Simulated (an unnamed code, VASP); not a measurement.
# One calculation of Be, two programs

```
CELL_PARAMETERS angstrom
2.22601 0.00000 0.00000
-1.11301 1.92778 0.00000
0.00000 0.00000 3.51600
ATOMIC_POSITIONS crystal
Be 0.33333 0.66667 0.25000
Be 0.66667 0.33333 0.75000
```

Alike in both runs: functional LDA; k mesh 21 × 21 × 12; occupations gaussian, width 0.1 eV; no spin polarisation.

The unnamed code relaxed the structure, and its values are those at the end. VASP's run is a single point on that final structure, the one shown.

|  | VASP | unnamed code |
| --- | --- | --- |
| version | VASP 6.6.1 | unnamed code |
| potentials or method | VASP PAW LDA potentials, release 64 (Be) | scalar-relativistic, plane waves, PAW |
| plane-wave cutoff (eV) | 600 | 420 |
| valence electrons in the cell | 4 | 4 |

|  | VASP | unnamed code | unnamed code less VASP |
| --- | --- | --- | --- |
| gap on the k mesh at the Fermi level (eV) | none | none | - |
| pressure (GPa) | 0.5 | 0.0 | -0.50 |

The unnamed code warns that its potentials were made for another functional, while VASP's fit it. LDA's correlation is that of Perdew and Zunger in VASP and of Perdew and Wang (1992) in the unnamed code. A gap of «none» marks a metal or a gap that the smearing closes.

Run times:

- unnamed code: 16 s of wall time on 2 threads of an AMD EPYC (Zen 3), started by `dft run input.yaml --threads 2 --pin off --max-ram 5120MiB --backend cpu --events-out ev --progress --plain --runs-dir out`.

Each time is that of a single run on a host shared with other jobs, which can slow it. The unnamed code's time covers its whole relaxation, of 5 steps. The unnamed code was a development build. These times show the scale of the cost.
